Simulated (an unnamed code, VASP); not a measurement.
# One calculation of Bi, two programs

The input POSCAR:

```
Bi
1.0
    2.0449810621     -6.4871000460      0.0000000000
    2.0449810621      6.4871000460      0.0000000000
    0.0000000000      0.0000000000      5.4120948956
Bi
4
Direct
    0.0980000000      0.9020000000      0.9100000000
    0.5980000000      0.4020000000      0.5900000000
    0.9020000000      0.0980000000      0.0900000000
    0.4020000000      0.5980000000      0.4100000000
```

File INCAR.step1:

```
SYSTEM = Bi
ALGO     = Normal         ! electronic algorithm
EDIFF    = 1E-5           ! SCF threshold, eV
ENCUT    = 550            ! plane-wave cutoff, eV
GGA      = PE             ! functional
GGA_COMPAT= .FALSE.      
ISMEAR   = 0              ! smearing method
LASPH    = .TRUE.         ! aspherical terms in the spheres
LCHARG   = .FALSE.        ! write CHGCAR
LREAL    = .FALSE.        ! projectors in reciprocal space
LWAVE    = .TRUE.         ! write WAVECAR
NBANDS   = 38             ! bands
NELM     = 120            ! most SCF steps
PREC     = Accurate       ! precision mode
SIGMA    = 0.1            ! smearing width, eV
```

The input INCAR.step2:

```
SYSTEM = Bi
ALGO     = Normal         ! electronic algorithm
EDIFF    = 1E-6           ! SCF threshold, eV
ENCUT    = 550            ! plane-wave cutoff, eV
GGA_COMPAT= .FALSE.      
ISIF     = 2              ! what is computed and relaxed
ISMEAR   = 0              ! smearing method
ISTART   = 1            
LASPH    = .TRUE.         ! aspherical terms in the spheres
LCHARG   = .TRUE.         ! write CHGCAR
LELF     = .TRUE.         ! ELF
LMIXTAU  = .TRUE.       
LREAL    = .FALSE.        ! projectors in reciprocal space
LVHAR    = .TRUE.       
LWAVE    = .FALSE.        ! write WAVECAR
METAGGA  = R2SCAN         ! meta-GGA
NBANDS   = 38             ! bands
NELM     = 120            ! most SCF steps
PREC     = Accurate       ! precision mode
SIGMA    = 0.1            ! smearing width, eV
```

KPOINTS

```
k-points
0
G
  6 6 4
  0 0 0
```

Input for the unnamed code:

```yaml
crystal:
  lattice:
    - [2.0449810621, -6.487100046, 0.0]
    - [2.0449810621, 6.487100046, 0.0]
    - [0.0, 0.0, 5.4120948956]
  atoms:
    - { symbol: Bi, position: [0.098, 0.902, 0.91] }
    - { symbol: Bi, position: [0.598, 0.402, 0.59] }
    - { symbol: Bi, position: [0.902, 0.098, 0.09] }
    - { symbol: Bi, position: [0.402, 0.598, 0.41] }
basis:
  ecutwfc: 500
kpoints:
  mp_grid: { grid: [6, 6, 4] }
hamiltonian:
  xc: r2scan
scf:
  occupations: { method: gaussian, width: 0.1 }
  lower_state_search: "off"
output:
  forces: true
  stress: true
  eigenvalues: true
```

Alike in both runs: task single point; functional r2SCAN; k mesh 6 × 6 × 4; occupations gaussian, width 0.1 eV; no spin polarisation.

|  | VASP | unnamed code |
| --- | --- | --- |
| version | VASP 6.6.1 | unnamed code |
| potentials or method | VASP PAW PBE potentials, release 64 (Bi_d) | scalar-relativistic, plane waves, PAW |
| plane-wave cutoff (eV) | 550 | 500 |
| valence electrons in the cell | 60 | 60 |

VASP gave:

| Quantity | Value |
| --- | --- |
| gap on the k mesh at the Fermi level (eV) | 0.27 |
| least direct gap on the mesh (eV) | 0.27 |
| pressure (GPa) | 18.4 |
| traceless stress, the component that is largest in VASP (GPa) | -3.75 |
| rms of the force components (eV/Å) | 2.579 |

Problem. What did the unnamed code give for the same quantities?

Solution. gap on the k mesh at the Fermi level (eV): 0.28; least direct gap on the mesh (eV): 0.28; pressure (GPa): 18.4; traceless stress, the component that is largest in VASP (GPa): -3.75; rms of the force components (eV/Å): 2.564.

VASP's potentials were made for PBE, not for r2SCAN. Atom by atom the forces differ by 0.015 eV/Å (rms over components).

Spin-orbit coupling is off throughout.
